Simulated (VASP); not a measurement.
# CaSe (Fm-3m) in VASP: a series of runs

Runs on CaSe. Level: LDA. Tasks: single point, relaxation of cell and atoms.

All numbers are computed with VASP 6.6.1; they aren't measurements. Logs are shortened: lines on timing, memory, paths and dates and some standing lists are left out, and cuts for length are marked.

### Step 1. The cell of the first run

The structure is cubic, space group Fm-3m (No. 225). Conventional cell: a = 5.792 Å, b = 5.792 Å, c = 5.792 Å, α = 90.00°, β = 90.00°, γ = 90.00°. Ca (site symmetry m-3m) has 6 Se at 2.90 Å within 3.8 Å. Se (site symmetry m-3m) has 6 Ca at 2.90 Å within 3.8 Å.

### Step 2. Single point, LDA

Contents of INCAR:

```
  PREC = Accurate
  ENCUT = 520
  EDIFF = 1E-6
  ISMEAR = 0
  SIGMA = 0.02
  LREAL = F
  LASPH = T
  NELM = 100
  ALGO = Normal
  ISIF = 2
  LWAVE = F
  LCHARG = T
  GGA = CA
  LELF = T
  LVHAR = T
  NBANDS = 15
```

Contents of KPOINTS:

```
Automatic mesh
0
Gamma
  8 8 8
```

Contents of POSCAR:

```
CaSe
1.0
    0.0000000000      2.8957553916      2.8957553916
    2.8957553916      0.0000000000      2.8957553916
    2.8957553916      2.8957553916      0.0000000000
Ca Se
1 1
Direct
    0.0000000000      0.0000000000      0.0000000000
    0.5000000000      0.5000000000      0.5000000000
```

Potentials or basis: VASP PAW LDA potentials, release 64 (Ca_sv, Se).

Run with:

```console
$ cat potpaw_LDA.64/Ca_sv/POTCAR potpaw_LDA.64/Se/POTCAR > POTCAR
$ mpirun -np 1 vasp_std > vasp.out
```

OUTCAR:

```text
PREC = Accurate
   ENCUT = 520
   EDIFF = 1E-6
   ISMEAR = 0
   LREAL = F
   LASPH = T
   NELM = 100
   ISIF = 2
   GGA = CA

 ion  position               nearest neighbor table
   1  0.000  0.000  0.000-   2 2.90   2 2.90   2 2.90   2 2.90   2 2.90   2 2.90
   2  0.500  0.500  0.500-   1 2.90   1 2.90   1 2.90   1 2.90   1 2.90   1 2.90

  LATTYP: Found a face centered cubic cell.
 ALAT       =     5.7915107832

  Lattice vectors:

 A1 = (   0.0000000000,   2.8957553916,   2.8957553916)
 A2 = (   2.8957553916,   0.0000000000,   2.8957553916)
 A3 = (   2.8957553916,   2.8957553916,   0.0000000000)

Analysis of symmetry for initial positions (statically):
=====================================================================
 Subroutine PRICEL returns:
 Original cell was already a primitive cell.

 Routine SETGRP: Setting up the symmetry group for a
 face centered cubic supercell.

 Subroutine GETGRP returns: Found 48 space group operations
 (whereof 48 operations were pure point group operations)
 out of a pool of 48 trial point group operations.

The static configuration has the point symmetry O_h .

Analysis of symmetry for dynamics (positions and initial velocities):
=====================================================================
 Subroutine PRICEL returns:
 Original cell was already a primitive cell.

 Routine SETGRP: Setting up the symmetry group for a
 face centered cubic supercell.

 Subroutine GETGRP returns: Found 48 space group operations
 (whereof 48 operations were pure point group operations)
 out of a pool of 48 trial point group operations.

The dynamic configuration has the point symmetry O_h .

 Subroutine INISYM returns: Found 48 space group operations
 (whereof 48 operations are pure point group operations),
 and found     1 'primitive' translations

----------------------------------------------------------------------------------------

                                     Primitive cell

  volume of cell :      48.5641

  direct lattice vectors                    reciprocal lattice vectors
     0.000000000  2.895755392  2.895755392    -0.172666518  0.172666518  0.172666518
     2.895755392  0.000000000  2.895755392     0.172666518 -0.172666518  0.172666518
     2.895755392  2.895755392  0.000000000     0.172666518  0.172666518 -0.172666518

  length of vectors
     4.095216548  4.095216548  4.095216548     0.299067182  0.299067182  0.299067182

  position of ions in fractional coordinates (direct lattice)
     0.000000000  0.000000000  0.000000000
     0.500000000  0.500000000  0.500000000
[... 82 lines left out ...]
   NFREE  =      0    steps in history (QN), initial steepest desc. (CG)
   ISIF   =      2    stress and relaxation
   ISYM   =      2    0-nonsym 1-usesym 2-fastsym
   POTIM  = 0.5000    time-step for ionic-motion
   TEBEG  =    0.0;   TEEND  =   0.0 temperature during run
   PSTRESS=    0.0 pullay stress
   NELECT =      16.0000    total number of electrons
   NUPDOWN=      -1.0000    fix difference up-down
   EMIN   =  10.00;   EMAX   =-10.00  energy-range for DOS
   EFERMI =   0.00;   METHOD = LEGACY
   ISMEAR =     0;   SIGMA  =   0.02  broadening in eV -4-tet -1-fermi 0-gaus
   EFERMI_NEDOS =   21; number of points for ismear=-14 and -15
   IALGO  =     38    algorithm
   IMIX   =      4    mixing-type and parameters
     AMIX     =   0.40;   BMIX     =  1.00
     AMIX_MAG =   1.60;   BMIX_MAG =  1.00
  volume/ion in A,a.u.               =      24.28       163.86
  Fermi-wavevector in a.u.,A,eV,Ry     =   1.130688  2.136691 17.394455  1.278456
  Thomas-Fermi vector in A             =   2.267386
   LORBIT       =      0    0 simple, 1 ext, 2 COOP (PROOUT), +10 PAW based schemes
   GGA     = CA    functional components
   LHFCALC =     F    Hartree Fock is set to
   AEXX    =    0.0000 exact exchange contribution
   IVDW    =     0    specifies the selected vdW correction
   LEPSILON=     F    determine dielectric tensor
   LRPA    =     F    only Hartree local field effects (RPA)
 non-spin polarized calculation
 Gauss-broadening in eV      SIGMA  =   0.02
  energy-cutoff  :      520.00
  volume of cell :       48.56
 maximum number of plane-waves:      1325
   NGX = 15   NGY = 15   NGZ = 15

 number of electron      15.9999999 magnetization

 Free energy of the ion-electron system (eV)
  ---------------------------------------------------
  ext. energy  EPLUGINS =         0.00000000
  ---------------------------------------------------
  free energy    TOTEN  =       -10.58361907 eV

  energy without entropy =      -10.58361907  energy(sigma->0) =      -10.58361907

 E-fermi :   3.0243     XC(G=0):  -9.7652

 val. band max:        2.8155974067   @ k =   0.0000   0.0000   0.0000
 cond. band min:       4.5117539165   @ k =   0.5000   0.5000   0.0000
 fundamental gap:      1.6961565098
 Fermi energy:         3.0242504803

 k-point     1 :       0.0000    0.0000    0.0000
  band No.  band energies     occupation
      1     -36.2836      2.00000
      2     -17.5867      2.00000
      3     -17.5867      2.00000
      4     -17.5867      2.00000
      5      -9.2529      2.00000
      6       2.8156      2.00000
      7       2.8156      2.00000
      8       2.8156      2.00000
      9       6.2750      0.00000
     10       6.3246      0.00000
     11       6.3246      0.00000
     12       6.3246      0.00000
     13       7.0001      0.00000
     14       7.0001      0.00000
[... 401 lines left out ...]
      2     -17.7205      2.00000
      3     -17.6327      2.00000
      4     -17.6101      2.00000
      5      -8.4458      2.00000
      6      -0.2798      2.00000
      7       1.0105      2.00000
      8       1.4209      2.00000
      9       7.2124      0.00000
     10       7.4975      0.00000
     11       8.5564      0.00000
     12       8.9270      0.00000
     13       9.2966      0.00000
     14      10.1950      0.00000
     15      11.7609      0.00000

 [... further k-points ...]
[... 5 lines left out ...]
  --------------------------------------------------------------------------------------
  -------------------------------------------------------------------------------------
  Total        0.0844026      0.0844026      0.0844026      0.0000000      0.0000000      0.0000000
  in kB        2.7845222      2.7845222      2.7845222      0.0000000      0.0000000      0.0000000
  external PRESSURE =       2.7845222 kB  Pullay stress =       0.0000000 kB

 VOLUME and BASIS-vectors are now :
 -----------------------------------------------------------------------------
  energy-cutoff  :      520.00
  volume of cell :       48.56
      direct lattice vectors                 reciprocal lattice vectors
     0.000000000  2.895755392  2.895755392    -0.172666518  0.172666518  0.172666518
     2.895755392  0.000000000  2.895755392     0.172666518 -0.172666518  0.172666518
     2.895755392  2.895755392  0.000000000     0.172666518  0.172666518 -0.172666518

 POSITION                                       TOTAL-FORCE (eV/Angst)
 -----------------------------------------------------------------------------------
      0.00000      0.00000      0.00000        -0.000000      0.000000     -0.000000
      2.89576      2.89576      2.89576         0.000000     -0.000000      0.000000
 -----------------------------------------------------------------------------------
    total drift:                               -0.000000      0.000000      0.000000

  FREE ENERGIE OF THE ION-ELECTRON SYSTEM (eV)
  ---------------------------------------------------
  free  energy   TOTEN  =       -10.5836190728 eV

  energy  without entropy=      -10.5836190728  energy(sigma->0) =      -10.58361907
```

stdout:

```text
POSCAR found type information on POSCAR CaSe
 POSCAR found :  2 types and       2 ions
 scaLAPACK will be used
 LDA part: xc-table for (Slater(with rela. corr.)+CA(PZ))
 , standard interpolation
 POSCAR, INCAR and KPOINTS ok, starting setup
 FFT: planning ... GRIDC
 FFT: planning ... GRID_SOFT
 FFT: planning ... GRID
 WAVECAR not read
 entering main loop
```

Run time: 29 s. Hardware: 1 thread of Intel Xeon Platinum 8375C at 2.90GHz (Ice Lake), shared host; peak memory 0.15 GiB.

What came out:

```
Free energy            : -10.5836 eV
Pressure               : 0.3 GPa
Band gap on the k mesh : 1.70 eV (least direct gap 2.70 eV)
```

### Step 3. Relaxation of cell and atoms, LDA

This run uses another cell than the first one, of 26.45 Å³/atom.

Contents of INCAR:

```
SYSTEM = CaSe
  PREC = Accurate
  ENCUT = 600
  EDIFF = 1E-6
  ISMEAR = 0
  SIGMA = 0.02
  LREAL = .False.
  LASPH = .True.
  NELM = 60
  ALGO = Normal
  ISIF = 3
  LWAVE = .False.
  LCHARG = .False.
  IBRION = 2
  NSW = 70
  EDIFFG = -0.005
```

Contents of KPOINTS:

```
Automatic mesh
0
Gamma
  8 8 8
  0 0 0
```

Contents of POSCAR:

```
CaSe
1.0
    0.0000000000      2.9793658640      2.9793658640
    2.9793658640      0.0000000000      2.9793658640
    2.9793658640      2.9793658640      0.0000000000
Ca Se
1 1
Direct
    0.0000000000      0.0000000000      0.0000000000
    0.5000000000      0.5000000000      0.5000000000
```

Potentials or basis: VASP PAW LDA potentials, release 64 (Ca_sv, Se).

Run with:

```console
$ cat potpaw_LDA.64/Ca_sv/POTCAR potpaw_LDA.64/Se/POTCAR > POTCAR
$ mpirun -np 1 vasp_std > vasp.out
```

Wall time 89 s (1 thread of Intel Xeon Platinum 8375C at 2.90GHz (Ice Lake), shared host); peak memory 0.18 GiB.

Results (log left out):

```
Free energy                           : -10.5843 eV
Relaxed volume                        : 24.40 Å³/atom
Relaxed cell                          : a = 4.102 Å, b = 4.102 Å, c = 4.102 Å, α = 60.00°, β = 60.00°, γ = 60.00°
Space group after relaxing (to 0.1 Å) : Fm-3m (No. 225)
Energy gained by relaxing             : 26.5 meV/atom
Ionic steps                           : 3
Pressure after relaxing               : 0.0 GPa
Band gap on the k mesh                : 1.71 eV (least direct gap 2.71 eV)
```

Step by step:
| step | energy change (eV) | largest force (eV/Å) | pressure (GPa) | volume (Å³) |
| --- | --- | --- | --- | --- |
| 1 | 0.0000 | 0.0000 | -3.89 | 52.89 |
| 2 | -0.0513 | 0.0000 | 0.83 | 48.13 |
| 3 | -0.0530 | 0.0000 | 0.01 | 48.81 |

Final structure:
```
CELL_PARAMETERS angstrom
0.00000 2.90054 2.90054
2.90054 0.00000 2.90054
2.90054 2.90054 0.00000
ATOMIC_POSITIONS crystal
Ca 0.00000 0.00000 0.00000
Se 0.50000 0.50000 0.50000
```

Levels at points of the mesh, in eV from the valence-band top:
| k point | band 4 | band 5 | band 6 | band 7 | band 8 | band 9 | band 10 | band 11 | band 12 |
| --- | --- | --- | --- | --- | --- | --- | --- | --- | --- |
| (0.00, 0.00, 0.00) | -20.41 | -12.05 | 0.00 | 0.00 | 0.00 | 3.43 | 3.51 | 3.51 | 3.51 |
| (0.50, 0.00, 0.00) | -20.43 | -11.22 | -3.57 | -1.36 | -1.36 | 4.47 | 5.48 | 5.49 | 5.49 |
| (0.50, 0.50, 0.00) | -20.46 | -11.40 | -2.69 | -1.00 | -1.00 | 1.71 | 5.02 | 5.10 | 6.08 |
